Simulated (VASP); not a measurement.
# Al2InN3 (Cmc2_1) in VASP: single point with PBE

Aim: the single point of Al2InN3 with PBE.

All numbers are computed with VASP 6.6.1; they aren't measurements. Logs are shortened: lines on timing, memory, paths and dates and some standing lists are left out, and cuts for length are marked.

## 1. The cell of the first run

The structure is orthorhombic, space group Cmc2_1 (No. 36). Conventional cell: a = 9.760 Å, b = 5.611 Å, c = 5.199 Å, α = 90.00°, β = 90.00°, γ = 90.00°. Al (site symmetry 1) has 4 N at 1.89 to 1.90 Å within 2.5 Å. In (site symmetry m) has 4 N at 2.16 to 2.19 Å within 2.9 Å. N (site symmetry 1) has 3 Al at 1.89 to 1.90 Å and 1 In at 2.16 Å within 2.5 Å. N (site symmetry m) has 2 Al at 1.89 Å and 2 In at 2.17 to 2.19 Å within 2.5 Å.

## 2. Single point, PBE

Contents of INCAR:

```
PREC = Accurate
ENCUT = 520
EDIFF = 1E-7
ISMEAR = 0
SIGMA = 0.05
LREAL = F
LASPH = T
NELM = 80
ALGO = Normal
ISIF = 2
LWAVE = F
LCHARG = F
GGA = PE
NBANDS = 46
```

Contents of KPOINTS:

```
regular mesh
0
Gamma
  8 8 8
```

Contents of POSCAR:

```
Al2InN3
1.0
    4.8800190500     -2.8055151400      0.0000000000
    4.8800190500      2.8055151400      0.0000000000
    0.0000000000      0.0000000000      5.1994618000
Al In N
4 2 6
Direct
    0.0085428600      0.3349002500      0.4916267200
    0.6650997500      0.9914571400      0.4916267200
    0.9914571400      0.6650997500      0.9916267200
    0.3349002500      0.0085428600      0.9916267200
    0.3219155300      0.6780844700      0.4863837600
    0.6780844700      0.3219155300      0.9863837600
    0.0369825600      0.3335805700      0.8557999700
    0.6664194300      0.9630174400      0.8557999700
    0.9630174400      0.6664194300      0.3557999700
    0.3335805700      0.0369825600      0.3557999700
    0.2980913400      0.7019086600      0.9067628300
    0.7019086600      0.2980913400      0.4067628300
```

Potentials or basis: VASP PAW PBE potentials, release 64 (Al, In_d, N).

Launch:

```console
$ cat potpaw_PBE.64/Al/POTCAR potpaw_PBE.64/In_d/POTCAR potpaw_PBE.64/N/POTCAR > POTCAR
$ mpirun -np 1 vasp_std > vasp.out
```

OUTCAR:

```text
PREC = Accurate
   ENCUT = 520
   EDIFF = 1E-7
   ISMEAR = 0
   LREAL = F
   LASPH = T
   NELM = 80
   ISIF = 2
   GGA = PE

 ion  position               nearest neighbor table
   1  0.009  0.335  0.492-   9 1.89  10 1.89  12 1.89   7 1.90   3 3.17   3 3.17   4 3.18   4 3.18
                             2 3.19   2 3.19   5 3.20   6 3.20   5 3.21   6 3.24   5 3.34   2 3.35
   2  0.665  0.991  0.492-  10 1.89   9 1.89  12 1.89   8 1.90   4 3.17   4 3.17   3 3.18   3 3.18
                             1 3.19   1 3.19   5 3.20   6 3.20   5 3.21   6 3.24   5 3.34   1 3.35
   3  0.991  0.665  0.992-   7 1.89   8 1.89  11 1.89   9 1.90   1 3.17   1 3.17   2 3.18   2 3.18
                             4 3.19   4 3.19   6 3.20   5 3.20   6 3.21   5 3.24   6 3.34   4 3.35
   4  0.335  0.009  0.992-   8 1.89   7 1.89  11 1.89  10 1.90   2 3.17   2 3.17   1 3.18   1 3.18
                             3 3.19   3 3.19   6 3.20   5 3.20   6 3.21   5 3.24   6 3.34   3 3.35
   5  0.322  0.678  0.486-   9 2.16  10 2.16  12 2.17  11 2.19   1 3.20   2 3.20   4 3.20   3 3.20
                             2 3.21   1 3.21   4 3.24   3 3.24   6 3.28   6 3.28   2 3.34   1 3.34
   6  0.678  0.322  0.986-   7 2.16   8 2.16  11 2.17  12 2.19   4 3.20   3 3.20   2 3.20   1 3.20
                             4 3.21   3 3.21   2 3.24   1 3.24   5 3.28   5 3.28   4 3.34   3 3.34
   7  0.037  0.334  0.856-   3 1.89   4 1.89   1 1.90   6 2.16
   8  0.666  0.963  0.856-   4 1.89   3 1.89   2 1.90   6 2.16
   9  0.963  0.666  0.356-   1 1.89   2 1.89   3 1.90   5 2.16
  10  0.334  0.037  0.356-   2 1.89   1 1.89   4 1.90   5 2.16
  11  0.298  0.702  0.907-   3 1.89   4 1.89   6 2.17   5 2.19
  12  0.702  0.298  0.407-   1 1.89   2 1.89   5 2.17   6 2.19

  LATTYP: Found a base centered orthorhombic cell.
 ALAT       =     5.6110302800
 B/A-ratio  =     1.7394377882
 C/A-ratio  =     0.9266501053

  Lattice vectors:

 A1 = (  -4.8800190500,  -2.8055151400,   0.0000000000)
 A2 = (   4.8800190500,  -2.8055151400,   0.0000000000)
 A3 = (   0.0000000000,   0.0000000000,   5.1994618000)

Analysis of symmetry for initial positions (statically):
=====================================================================
 Subroutine PRICEL returns:
 Original cell was already a primitive cell.

 Routine SETGRP: Setting up the symmetry group for a
 base centered orthorhombic supercell.

 Subroutine GETGRP returns: Found  4 space group operations
 (whereof  2 operations were pure point group operations)
 out of a pool of  8 trial point group operations.

The static configuration has the point symmetry C_1h.
 The point group associated with its full space group is C_2v.

Analysis of symmetry for dynamics (positions and initial velocities):
=====================================================================
 Subroutine PRICEL returns:
 Original cell was already a primitive cell.

 Routine SETGRP: Setting up the symmetry group for a
 base centered orthorhombic supercell.

 Subroutine GETGRP returns: Found  4 space group operations
 (whereof  2 operations were pure point group operations)
 out of a pool of  8 trial point group operations.

The dynamic configuration has the point symmetry C_1h.
 The point group associated with its full space group is C_2v.

 Subroutine INISYM returns: Found  4 space group operations
 (whereof  2 operations are pure point group operations),
 and found     1 'primitive' translations

----------------------------------------------------------------------------------------

                                     Primitive cell

  volume of cell :     142.3713

  direct lattice vectors                    reciprocal lattice vectors
     4.880019050 -2.805515140  0.000000000     0.102458616 -0.178220389  0.000000000
     4.880019050  2.805515140  0.000000000     0.102458616  0.178220389  0.000000000
     0.000000000  0.000000000  5.199461800     0.000000000  0.000000000  0.192327598

  length of vectors
     5.628987576  5.628987576  5.199461800     0.205573041  0.205573041  0.192327598

  position of ions in fractional coordinates (direct lattice)
     0.008542860  0.334900250  0.491626720
     0.665099750  0.991457140  0.491626720
[... 31 lines left out ...]
 Grid dimensions read from file:
 generate k-points for:    8    8    8

 Generating k-lattice:

  Cartesian coordinates                     Fractional coordinates (reciprocal lattice)
     0.012807327 -0.022277549  0.000000000     0.125000000 -0.000000000  0.000000000
     0.012807327  0.022277549  0.000000000    -0.000000000  0.125000000  0.000000000
     0.000000000  0.000000000  0.024040950     0.000000000  0.000000000  0.125000000

  Length of vectors
     0.025696630  0.025696630  0.024040950

  Shift w.r.t. Gamma in fractional coordinates (k-lattice)
     0.000000000  0.000000000  0.000000000

 Subroutine IBZKPT returns following result:
 ===========================================

 Found    105 irreducible k-points:

 Following reciprocal coordinates:
            Coordinates               Weight
  0.000000  0.000000  0.000000      1.000000
  0.125000  0.000000  0.000000      4.000000
  0.250000  0.000000  0.000000      4.000000
  0.375000  0.000000  0.000000      4.000000
  0.500000  0.000000  0.000000      2.000000
  0.125000  0.125000  0.000000      2.000000
[... 16 lines left out ...]
  0.125000  0.000000  0.125000      8.000000
  0.250000  0.000000  0.125000      8.000000
 [... further k-points ...]
   k-points           NKPTS =    105   k-points in BZ     NKDIM =    105   number of bands    NBANDS=     46
   number of dos      NEDOS =    301   number of ions     NIONS =     12
   total plane-waves  NPLWV =  70560
   dimension x,y,z NGX =    42 NGY =   42 NGZ =   40
   dimension x,y,z NGXF=    84 NGYF=   84 NGZF=   80
   ions per type =               4   2   6
   NGX,Y,Z   is equivalent  to a cutoff of  12.40, 12.40, 12.79 a.u.
   NGXF,Y,Z  is equivalent  to a cutoff of  24.81, 24.81, 25.58 a.u.
 SYSTEM =  unknown system
   PREC   = accura    normal or accurate (medium, high low for compatibility)
   ISTART =      0    job   : 0-new  1-cont  2-samecut
   ICHARG =      2    charge: 1-file 2-atom 10-const
   ISPIN  =      1    spin polarized calculation?
   LNONCOLLINEAR =      F non collinear calculations
   LSORBIT =      F    spin-orbit coupling
   LASPH  =      T    aspherical Exc in radial PAW
   ENCUT  =  520.0 eV  38.22 Ry    6.18 a.u.  10.47 10.47  9.67*2*pi/ulx,y,z
   NELM   =     80;   NELMIN=  2; NELMDL= -5     # of ELM steps
   EDIFF  = 0.1E-06   stopping-criterion for ELM
   LREAL  =      F    real-space projection
   EDIFFG = 0.1E-05   stopping-criterion for IOM
   NSW    =      0    number of steps for IOM
   IBRION =     -1    ionic relax: 0-MD 1-quasi-New 2-CG
   NFREE  =      0    steps in history (QN), initial steepest desc. (CG)
   ISIF   =      2    stress and relaxation
   ISYM   =      2    0-nonsym 1-usesym 2-fastsym
   POTIM  = 0.5000    time-step for ionic-motion
   TEBEG  =    0.0;   TEEND  =   0.0 temperature during run
   PSTRESS=    0.0 pullay stress
   NELECT =      68.0000    total number of electrons
   NUPDOWN=      -1.0000    fix difference up-down
   EMIN   =  10.00;   EMAX   =-10.00  energy-range for DOS
   EFERMI =   0.00;   METHOD = LEGACY
   ISMEAR =     0;   SIGMA  =   0.05  broadening in eV -4-tet -1-fermi 0-gaus
   EFERMI_NEDOS =   21; number of points for ismear=-14 and -15
   IALGO  =     38    algorithm
   IMIX   =      4    mixing-type and parameters
     AMIX     =   0.40;   BMIX     =  1.00
     AMIX_MAG =   1.60;   BMIX_MAG =  1.00
  volume/ion in A,a.u.               =      11.86        80.06
  Fermi-wavevector in a.u.,A,eV,Ry     =   1.279687  2.418257 22.280871  1.637598
  Thomas-Fermi vector in A             =   2.412158
   LORBIT       =      0    0 simple, 1 ext, 2 COOP (PROOUT), +10 PAW based schemes
   GGA     = PE    functional components
   LHFCALC =     F    Hartree Fock is set to
   AEXX    =    0.0000 exact exchange contribution
   IVDW    =     0    specifies the selected vdW correction
   LEPSILON=     F    determine dielectric tensor
   LRPA    =     F    only Hartree local field effects (RPA)
 non-spin polarized calculation
 Gauss-broadening in eV      SIGMA  =   0.05
  energy-cutoff  :      520.00
  volume of cell :      142.37
 maximum number of plane-waves:      3854
 NGX is ok and might be reduce to    42

 number of electron      68.0000000 magnetization

 Free energy of the ion-electron system (eV)
  ---------------------------------------------------
  ext. energy  EPLUGINS =         0.00000000
  ---------------------------------------------------
  free energy    TOTEN  =       -80.78419389 eV

  energy without entropy =      -80.78419389  energy(sigma->0) =      -80.78419389

 E-fermi :   6.6138     XC(G=0): -10.9716

 val. band max:        6.3338815053   @ k =   0.0000   0.0000   0.0000
 cond. band min:       8.6280556237   @ k =   0.0000   0.0000   0.0000
 fundamental gap:      2.2941741184
 Fermi energy:         6.6137759596

 k-point     1 :       0.0000    0.0000    0.0000
  band No.  band energies     occupation
      1      -8.4972      2.00000
      2      -7.8913      2.00000
      3      -7.5505      2.00000
      4      -7.3544      2.00000
      5      -7.3047      2.00000
      6      -7.1724      2.00000
[... 1165 lines left out ...]
     45      15.5291      0.00000
     46      15.6615      0.00000

 [... further k-points ...]

------------------------ aborting loop because EDIFF is reached ----------------------------------------

  FORCE on cell =-STRESS in cart. coord.  units (eV):
  Direction    XX          YY          ZZ          XY          YZ          ZX
  --------------------------------------------------------------------------------------
  -------------------------------------------------------------------------------------
  Total        3.7780732      3.8129108      3.9608211      0.0000000      0.0000000      0.0000000
  in kB       42.5165899     42.9086352     44.5731459      0.0000000      0.0000000      0.0000000
  external PRESSURE =      43.3327903 kB  Pullay stress =       0.0000000 kB

 VOLUME and BASIS-vectors are now :
 -----------------------------------------------------------------------------
  energy-cutoff  :      520.00
  volume of cell :      142.37
      direct lattice vectors                 reciprocal lattice vectors
     4.880019050 -2.805515140  0.000000000     0.102458616 -0.178220389  0.000000000
     4.880019050  2.805515140  0.000000000     0.102458616  0.178220389  0.000000000
     0.000000000  0.000000000  5.199461800     0.000000000  0.000000000  0.192327598

 POSITION                                       TOTAL-FORCE (eV/Angst)
 -----------------------------------------------------------------------------------
      1.67601      0.91560      2.55619        -0.002222      0.008165      0.002668
      8.08403      0.91560      2.55619         0.002222      0.008165      0.002668
      8.08403     -0.91560      5.15593         0.002222     -0.008165      0.002668
      1.67601     -0.91560      5.15593        -0.002222     -0.008165      0.002668
      4.88002      0.99924      2.52893         0.000000      0.005365      0.002316
      4.88002     -0.99924      5.12866         0.000000     -0.005365      0.002316
      1.80836      0.83211      4.44970         0.017301     -0.003903     -0.007744
      7.95168      0.83211      4.44970        -0.017301     -0.003903     -0.007744
      7.95168     -0.83211      1.84997        -0.017301      0.003903     -0.007744
      1.80836     -0.83211      1.84997         0.017301      0.003903     -0.007744
      4.88002      1.13292      4.71468         0.000000      0.011698      0.007836
      4.88002     -1.13292      2.11495         0.000000     -0.011698      0.007836
 -----------------------------------------------------------------------------------
    total drift:                               -0.000001     -0.000000      0.000570

  FREE ENERGIE OF THE ION-ELECTRON SYSTEM (eV)
  ---------------------------------------------------
  free  energy   TOTEN  =       -80.7841938869 eV

  energy  without entropy=      -80.7841938869  energy(sigma->0) =      -80.78419389
```

Run time: 18 min. Hardware: 1 thread of Intel Xeon 8481C, shared host; peak memory 0.62 GiB.

What came out:

```yaml
Free_energy: -80.7842 eV
Pressure: 4.3 GPa
Largest_force: 0.019 eV/Å
Band_gap_on_the_k_mesh: 2.29 eV
```

Forces on the atoms (eV/Å):
```
Al  -0.002  0.008  0.003
Al   0.002  0.008  0.003
Al   0.002 -0.008  0.003
Al  -0.002 -0.008  0.003
In   0.000  0.005  0.002
In   0.000 -0.005  0.002
N    0.017 -0.004 -0.008
N   -0.017 -0.004 -0.008
N   -0.017  0.004 -0.008
N    0.017  0.004 -0.008
N    0.000  0.012  0.008
N    0.000 -0.012  0.008
```

Levels at points of the mesh, in eV from the valence-band top:
```csv
k point,band 30,band 31,band 32,band 33,band 34,band 35,band 36,band 37,band 38,band 39
"(0.00, 0.00, 0.00)",-0.63,-0.62,-0.07,-0.06,0.00,2.29,4.53,5.26,5.63,7.76
"(0.50, 0.00, 0.00)",-0.83,-0.72,-0.60,-0.59,-0.28,4.36,4.60,5.79,5.95,6.83
"(0.50, 0.50, 0.00)",-0.98,-0.70,-0.54,-0.49,-0.34,4.11,4.85,5.50,6.16,6.27
"(0.00, 0.00, 0.50)",-0.45,-0.40,-0.40,-0.13,-0.13,4.40,4.40,6.82,6.82,6.86
"(0.50, 0.00, 0.50)",-1.34,-0.92,-0.92,-0.51,-0.51,4.57,4.57,5.62,5.62,6.03
"(0.50, 0.50, 0.50)",-1.15,-0.92,-0.92,-0.61,-0.61,4.72,4.72,5.66,5.66,5.91
```

Caveat: the cell stands under pressure; spin-orbit coupling is left out, which moves the levels of the heavy elements. A k mesh can miss the band edges.
